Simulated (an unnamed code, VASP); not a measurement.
Two plane-wave programs on Ti2Co

```xyz
6
Lattice="0.0000 3.3195 3.3195 3.3195 0.0000 3.3195 3.3195 3.3195 0.0000" Properties=species:S:1:pos:R:3 pbc="T T T"
Ti    0.8299    0.8299    0.8299
Ti    0.8299    2.4896    2.4896
Ti    2.4896    2.4896    0.8299
Ti    2.4896    0.8299    2.4896
Co    3.3195    3.3195    3.3195
Co    4.9793    4.9793    4.9793
```

Alike in both runs: task single point; functional PBEsol; k mesh 10 × 10 × 10; occupations gaussian, width 0.1 eV; collinear spin.

|  | VASP | unnamed code |
| --- | --- | --- |
| version | VASP 6.6.1 | unnamed code |
| potentials or method | VASP PAW PBE potentials, release 64 (Ti_sv, Co) | scalar-relativistic, plane waves, PAW |
| plane-wave cutoff (eV) | 520 | 420 |
| valence electrons in the cell | 66 | 82 |

```csv
,VASP,unnamed code,unnamed code less VASP
gap on the k mesh at the Fermi level (eV),none,none,-
pressure (GPa),24.0,24.1,+0.04
net moment per atom (μB),0.12,0.12,-0.005
size of the moment on the site where the two differ most (μB),0.03,0.02,-0.007
```

VASP's potentials were made for PBE, not for PBEsol. Site moments also hang on the region over which each program counts them. A gap of «none» marks a metal or a gap that the smearing closes. The functional is the same, so the differences come from potentials, cutoffs and numerics. VASP's potentials hold 66 valence electrons a cell and the unnamed code's 82, so a difference there can come from the potentials and not from the codes.

Cost of the runs:

|  | VASP | unnamed code |
| --- | --- | --- |
| wall time | not given | 70 s |
| run on | 1 core | 1 thread |
| processor | Intel Xeon Platinum 8488C (Sapphire Rapids) | Arm Neoverse V1 |
| launch command | `mpirun -np 1 vasp_std > vasp.out` | `dft run input.yaml --threads 1 --pin off --max-ram 2560MiB --backend cpu --events-out ev --progress --plain --runs-dir out` |

Each time is that of a single run on a shared host, so it is rough. A time includes anything else that the run computed. The unnamed code was a development build.
